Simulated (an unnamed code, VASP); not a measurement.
# NbPO4 in VASP and in the unnamed code

File INCAR:

```
ALGO = Normal ; EDIFF = 1E-6
ENCUT = 520 ; GGA = PE
ISIF = 2 ; ISMEAR = 0
LASPH = True ; LCHARG = True
LELF = True ; LREAL = False
LVHAR = True ; LWAVE = False
NBANDS = 30 ; NELM = 100
PREC = Accurate ; SIGMA = 0.1
```

File KPOINTS:

```
k-points
0
Gamma
  6 6 6
```

Contents of POSCAR:

```
NbPO4
1.0
    0.0000000000      3.2197229600      3.2197229600
    3.2197229600      0.0000000000      3.2197229600
    3.2197229600      3.2197229600      0.0000000000
Nb P O
1 1 4
Direct
    0.0000000000      0.0000000000      0.0000000000
    0.7500000000      0.7500000000      0.7500000000
    0.8739951600      0.3753349500      0.3753349500
    0.3753349500      0.3753349500      0.3753349500
    0.3753349500      0.8739951600      0.3753349500
    0.3753349500      0.3753349500      0.8739951600
```

Input for the unnamed code:

```yaml
crystal:
  lattice:
    - [0.0, 3.21972296, 3.21972296]
    - [3.21972296, 0.0, 3.21972296]
    - [3.21972296, 3.21972296, 0.0]
  atoms:
    - { symbol: Nb, position: [0.0, 0.0, 0.0] }
    - { symbol: P, position: [0.75, 0.75, 0.75] }
    - { symbol: O, position: [0.87399516, 0.37533495, 0.37533495] }
    - { symbol: O, position: [0.37533495, 0.37533495, 0.37533495] }
    - { symbol: O, position: [0.37533495, 0.87399516, 0.37533495] }
    - { symbol: O, position: [0.37533495, 0.37533495, 0.87399516] }
basis:
  ecutwfc: 420
kpoints:
  mp_grid: { grid: [6, 6, 6] }
hamiltonian:
  xc: pbe
scf:
  occupations: { method: gaussian, width: 0.1 }
  lower_state_search: "off"
output:
  forces: true
  stress: true
  eigenvalues: true
```

Change from the starting cell: species swapped into the YInCu4 type (F-43m, No. 216).

Alike in both runs: task single point; functional PBE; k mesh 6 × 6 × 6; occupations gaussian, width 0.1 eV; no spin polarisation.

|  | VASP | unnamed code |
| --- | --- | --- |
| version | VASP 6.6.1 | unnamed code |
| potentials or method | VASP PAW PBE potentials, release 64 (Nb_sv, P, O) | scalar-relativistic, plane waves, PAW |
| plane-wave cutoff (eV) | 520 | 420 |
| valence electrons in the cell | 42 | 42 |

|  | VASP | unnamed code | unnamed code less VASP |
| --- | --- | --- | --- |
| gap on the k mesh at the Fermi level (eV) | none | none | - |
| pressure (GPa) | -17.6 | -17.4 | +0.21 |
| rms of the force components (eV/Å) | 0.238 | 0.238 | +0.0006 |

Atom by atom the forces differ by 0.001 eV/Å (rms over components). A gap of «none» marks a metal or a gap that the smearing closes.

Run times:

- unnamed code: 3.2 s of wall time on 1 thread of an Arm Neoverse V1, started by `dft run input.yaml --threads 1 --pin off --max-ram 2048MiB --backend cpu --events-out ev --progress --plain --runs-dir out`.

Each time is that of a single run on a shared host, so it is rough. A time includes anything else that the run computed. The unnamed code was a development build. These times show the scale of the cost.
